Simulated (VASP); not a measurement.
# Fe (C2/c) in VASP: single point with LDA

Aim: the single point of Fe with LDA.

Everything below comes from runs of VASP 6.6.1. Logs are shortened: lines on timing, memory, paths and dates and some standing lists are left out, and cuts for length are marked.

### 1 The cell of the first run

The typed cell holds 2 atoms: a = 4.113 Å, b = 4.113 Å, c = 2.406 Å, α = 98.22°, β = 98.22°, γ = 146.42°.

### 2 Single point, LDA

Contents of INCAR:

```
SYSTEM = Fe
  ALGO = Normal
  EDIFF = 1E-7
  ENCUT = 520
  ISIF = 2
  ISMEAR = -1
  ISYM = 0
  LASPH = .TRUE.
  LCHARG = .TRUE.
  LELF = .TRUE.
  LREAL = .FALSE.
  LVHAR = .TRUE.
  LWAVE = .FALSE.
  NBANDS = 15
  NELM = 100
  PREC = Accurate
  SIGMA = 0.1
```

Contents of KPOINTS:

```
k-points
0
G
  14 14 10
  0 0 0
```

Contents of POSCAR:

```
Fe
1.0
   -2.7847134958      2.7837680584      1.1882236623
    2.7837680584     -2.7847134958      1.1882236623
    1.4784430664      1.4784430664     -1.1899552327
Fe
2
Direct
    0.9999854185      0.0000145815      0.0000000000
    0.7500145815      0.2499854185      0.5000000000
```

Potentials or basis: VASP PAW LDA potentials, release 64 (Fe).

The run is started by

```
$ cat potpaw_LDA.64/Fe/POTCAR > POTCAR
$ mpirun -np 1 vasp_std > vasp.out
```

OUTCAR:

```text
SYSTEM = Fe
   EDIFF = 1E-7
   ENCUT = 520
   ISIF = 2
   ISMEAR = -1
   ISYM = 0
   LASPH = .TRUE.
   LREAL = .FALSE.
   NELM = 100
   PREC = Accurate

 ion  position               nearest neighbor table
   1  1.000  0.000  0.000-   2 2.31   2 2.31   2 2.31   2 2.31   2 2.85   2 2.85   2 2.85   2 2.85

   2  0.750  0.250  0.500-   1 2.31   1 2.31   1 2.31   1 2.31   1 2.85   1 2.85   1 2.85   1 2.85

IMPORTANT INFORMATION: All symmetrisations will be switched off!
NOSYMM: (Re-)initialisation of all symmetry stuff for point group C_1.

----------------------------------------------------------------------------------------

                                     Primitive cell

  volume of cell :      19.5583

  direct lattice vectors                    reciprocal lattice vectors
    -2.784713496  2.783768058  1.188223662     0.079606384  0.259188554  0.420930983
     2.783768058 -2.784713496  1.188223662     0.259188554  0.079606384  0.420930983
     1.478443066  1.478443066 -1.189955233     0.338301938  0.338301938  0.000269178

  length of vectors
     4.112890629  4.112890629  2.405739233     0.500698288  0.500698288  0.478431265

  position of ions in fractional coordinates (direct lattice)
     0.999985419  0.000014581  1.000000000
     0.750014581  0.249985419  0.500000000

  ion indices of the primitive-cell ions
   primitive index   ion index
                 1           1
                 2           2

----------------------------------------------------------------------------------------

 KPOINTS: k-points

Automatic generation of k-mesh.
 Grid dimensions read from file:
 generate k-points for:   14   14   10

 Generating k-lattice:

  Cartesian coordinates                     Fractional coordinates (reciprocal lattice)
     0.005686170  0.018513468  0.030066499     0.071428571  0.000000000  0.000000000
     0.018513468  0.005686170  0.030066499     0.000000000  0.071428571  0.000000000
     0.033830194  0.033830194  0.000026918    -0.000000000 -0.000000000  0.100000000

  Length of vectors
     0.035764163  0.035764163  0.047843126

  Shift w.r.t. Gamma in fractional coordinates (k-lattice)
     0.000000000  0.000000000  0.000000000

 Subroutine IBZKPT returns following result:
 ===========================================

 Found    984 irreducible k-points:

 Following reciprocal coordinates:
            Coordinates               Weight
  0.000000  0.000000  0.000000      1.000000
  0.071429  0.000000  0.000000      2.000000
 -0.000000 -0.071429  0.000000      2.000000
  0.142857  0.000000 -0.000000      2.000000
 -0.000000 -0.142857  0.000000      2.000000
  0.214286  0.000000  0.000000      2.000000
[... 16 lines left out ...]
  0.357143  0.071429  0.000000      2.000000
 -0.071429 -0.357143  0.000000      2.000000
 [... further k-points ...]
   k-points           NKPTS =    984   k-points in BZ     NKDIM =    984   number of bands    NBANDS=     15
   number of dos      NEDOS =    301   number of ions     NIONS =      2
   total plane-waves  NPLWV =  18432
   dimension x,y,z NGX =    32 NGY =   32 NGZ =   18
   dimension x,y,z NGXF=    64 NGYF=   64 NGZF=   36
   ions per type =               2
   NGX,Y,Z   is equivalent  to a cutoff of  12.93, 12.93, 12.44 a.u.
   NGXF,Y,Z  is equivalent  to a cutoff of  25.87, 25.87, 24.88 a.u.
 SYSTEM =  Fe
   PREC   = accura    normal or accurate (medium, high low for compatibility)
   ISTART =      0    job   : 0-new  1-cont  2-samecut
   ICHARG =      2    charge: 1-file 2-atom 10-const
   ISPIN  =      1    spin polarized calculation?
   LNONCOLLINEAR =      F non collinear calculations
   LSORBIT =      F    spin-orbit coupling
   LASPH  =      T    aspherical Exc in radial PAW
   ENCUT  =  520.0 eV  38.22 Ry    6.18 a.u.   7.65  7.65  4.47*2*pi/ulx,y,z
   NELM   =    100;   NELMIN=  2; NELMDL= -5     # of ELM steps
   EDIFF  = 0.1E-06   stopping-criterion for ELM
   LREAL  =      F    real-space projection
   EDIFFG = 0.1E-05   stopping-criterion for IOM
   NSW    =      0    number of steps for IOM
   IBRION =     -1    ionic relax: 0-MD 1-quasi-New 2-CG
   NFREE  =      0    steps in history (QN), initial steepest desc. (CG)
   ISIF   =      2    stress and relaxation
   ISYM   =      0    0-nonsym 1-usesym 2-fastsym
   POTIM  = 0.5000    time-step for ionic-motion
   TEBEG  =    0.0;   TEEND  =   0.0 temperature during run
   PSTRESS=    0.0 pullay stress
   NELECT =      16.0000    total number of electrons
   NUPDOWN=      -1.0000    fix difference up-down
   EMIN   =  10.00;   EMAX   =-10.00  energy-range for DOS
   EFERMI =   0.00;   METHOD = LEGACY
   ISMEAR =    -1;   SIGMA  =   0.10  broadening in eV -4-tet -1-fermi 0-gaus
   EFERMI_NEDOS =   21; number of points for ismear=-14 and -15
   IALGO  =     38    algorithm
   IMIX   =      4    mixing-type and parameters
     AMIX     =   0.40;   BMIX     =  1.00
     AMIX_MAG =   1.60;   BMIX_MAG =  1.00
  volume/ion in A,a.u.               =       9.78        65.99
  Fermi-wavevector in a.u.,A,eV,Ry     =   1.531104  2.893367 31.895854  2.344279
  Thomas-Fermi vector in A             =   2.638495
   LORBIT       =      0    0 simple, 1 ext, 2 COOP (PROOUT), +10 PAW based schemes
   GGA     = CA    functional components
   LHFCALC =     F    Hartree Fock is set to
   AEXX    =    0.0000 exact exchange contribution
   IVDW    =     0    specifies the selected vdW correction
   LEPSILON=     F    determine dielectric tensor
   LRPA    =     F    only Hartree local field effects (RPA)
 non-spin polarized calculation
  energy-cutoff  :      520.00
  volume of cell :       19.56
 maximum number of plane-waves:       553
   NGX = 15   NGY = 15   NGZ =  9

 number of electron      16.0000005 magnetization

 Free energy of the ion-electron system (eV)
  ---------------------------------------------------
  ext. energy  EPLUGINS =         0.00000000
  ---------------------------------------------------
  free energy    TOTEN  =       -18.39730356 eV

  energy without entropy =      -18.27733200  energy(sigma->0) =      -18.33731778

 E-fermi :   7.2657     XC(G=0): -14.3001

 val. band max:        7.2634410469   @ k =  -0.1429   0.2857   0.1000
 cond. band min:       7.2660854043   @ k =   0.4286   0.4286   0.5000
 fundamental gap:      0.0026443574
 Fermi energy:         7.2657252829

 k-point     1 :       0.0000    0.0000    0.0000
  band No.  band energies     occupation
      1      -1.8347      2.00000
      2       2.1907      2.00000
      3       4.9685      2.00000
      4       5.4319      2.00000
      5       5.8813      2.00000
      6       5.8904      2.00000
      7       6.2366      1.99993
      8       6.2635      1.99991
      9       7.3359      0.66289
     10       7.3942      0.43333
     11       7.4011      0.41051
     12       8.3862      0.00003
     13      15.9866      0.00000
     14      29.9235      0.00000
     15      32.5898      0.00000

 k-point     2 :       0.0714    0.0000    0.0000
  band No.  band energies     occupation
      1      -1.6177      2.00000
      2       2.3293      2.00000
      3       5.0091      2.00000
      4       5.4768      2.00000
      5       5.7911      2.00000
      6       5.8445      2.00000
      7       6.1699      1.99997
      8       6.3182      1.99985
      9       6.3247      1.99984
     10       7.2981      0.83946
     11       8.0722      0.00063
     12       8.9914      0.00000
     13      16.0623      0.00000
     14      29.6386      0.00000
     15      31.5499      0.00000

 k-point     3 :      -0.0000   -0.0714    0.0000
  band No.  band energies     occupation
      1      -1.6177      2.00000
      2       2.3293      2.00000
      3       5.0091      2.00000
      4       5.4768      2.00000
      5       5.7911      2.00000
      6       5.8445      2.00000
      7       6.1699      1.99997
      8       6.3182      1.99985
      9       6.3247      1.99984
     10       7.2981      0.83946
     11       8.0722      0.00063
     12       8.9914      0.00000
     13      16.0623      0.00000
     14      29.6386      0.00000
     15      31.5499      0.00000

 k-point     4 :       0.1429    0.0000   -0.0000
  band No.  band energies     occupation
      1      -0.9903      2.00000
      2       2.6936      2.00000
      3       4.8517      2.00000
      4       5.2440      2.00000
      5       5.4552      2.00000
      6       5.7113      2.00000
      7       5.9864      1.99999
      8       6.2793      1.99990
      9       6.5660      1.99817
     10       7.1867      1.37559
     11       8.1118      0.00042
     12      10.2696      0.00000
     13      16.3378      0.00000
     14      28.1745      0.00000
     15      29.2145      0.00000
[... 307 lines left out ...]
 k-point    22 :      -0.0714   -0.2857    0.0000
  band No.  band energies     occupation
      1       1.8255      2.00000
      2       2.9579      2.00000
      3       3.1472      2.00000
      4       4.7557      2.00000
      5       5.1206      2.00000
      6       6.1210      1.99998
      7       6.8307      1.97452
      8       7.5894      0.07559
      9       7.8415      0.00630
     10       7.9192      0.00290
     11       8.0843      0.00056
     12      13.9010      0.00000
     13      17.1030      0.00000
     14      20.4861      0.00000
     15      21.5815      0.00000

 k-point    23 :       0.3571    0.0714    0.0000
  band No.  band energies     occupation
      1       2.1670      2.00000
      2       2.7383      2.00000
      3       3.0019      2.00000
      4       4.6281      2.00000
      5       5.5385      2.00000
      6       6.0791      1.99999
      7       7.2511      1.07321
      8       7.8699      0.00475
      9       8.2043      0.00017
     10       8.4159      0.00002
     11       8.7691      0.00000
     12      13.8379      0.00000
     13      15.9045      0.00000
     14      19.8669      0.00000
     15      21.4725      0.00000

 k-point    24 :      -0.0714   -0.3571    0.0000
  band No.  band energies     occupation
      1       2.1670      2.00000
      2       2.7383      2.00000
      3       3.0019      2.00000
      4       4.6281      2.00000
      5       5.5385      2.00000
      6       6.0791      1.99999
      7       7.2511      1.07321
      8       7.8699      0.00475
      9       8.2043      0.00017
     10       8.4159      0.00002
     11       8.7691      0.00000
     12      13.8379      0.00000
     13      15.9045      0.00000
     14      19.8669      0.00000
     15      21.4725      0.00000

 [... further k-points ...]

------------------------ aborting loop because EDIFF is reached ----------------------------------------

  FORCE on cell =-STRESS in cart. coord.  units (eV):
  Direction    XX          YY          ZZ          XY          YZ          ZX
  --------------------------------------------------------------------------------------
  -------------------------------------------------------------------------------------
  Total       -0.0546484     -0.0546484     -0.0118194      0.0162534      0.0009349      0.0009353
  in kB       -4.4766950     -4.4766978     -0.9682254      1.3314504      0.0765878      0.0766178
  external PRESSURE =      -3.3072060 kB  Pullay stress =       0.0000000 kB

 VOLUME and BASIS-vectors are now :
 -----------------------------------------------------------------------------
  energy-cutoff  :      520.00
  volume of cell :       19.56
      direct lattice vectors                 reciprocal lattice vectors
    -2.784713496  2.783768058  1.188223662     0.079606384  0.259188554  0.420930983
     2.783768058 -2.784713496  1.188223662     0.259188554  0.079606384  0.420930983
     1.478443066  1.478443066 -1.189955233     0.338301938  0.338301938  0.000269178

 POSITION                                       TOTAL-FORCE (eV/Angst)
 -----------------------------------------------------------------------------------
     -2.78463      2.78369      1.18822        -0.000258      0.000258     -0.000000
     -0.65345      2.13095      0.59325         0.000258     -0.000258      0.000000
 -----------------------------------------------------------------------------------
    total drift:                                0.000002     -0.000001     -0.000000

  FREE ENERGIE OF THE ION-ELECTRON SYSTEM (eV)
  ---------------------------------------------------
  free  energy   TOTEN  =       -18.3973035620 eV

  energy  without entropy=      -18.2773320031  energy(sigma->0) =      -18.33731778
```

Run time: 2.3 min. Hardware: 1 thread of Intel Xeon 6975P-C (Granite Rapids), shared host; peak memory 0.36 GiB.

Results:

```yaml
Free_energy: -18.3973 eV
Pressure: -0.3 GPa
Band_gap_on_the_k_mesh: zero (bands 8 and 9 overlap by 2.16 eV)
```

Stress tensor (GPa, compression positive):
```
-0.45  0.13  0.01
 0.13 -0.45  0.01
 0.01  0.01 -0.10
```

Caveat: the run has no spin polarisation.
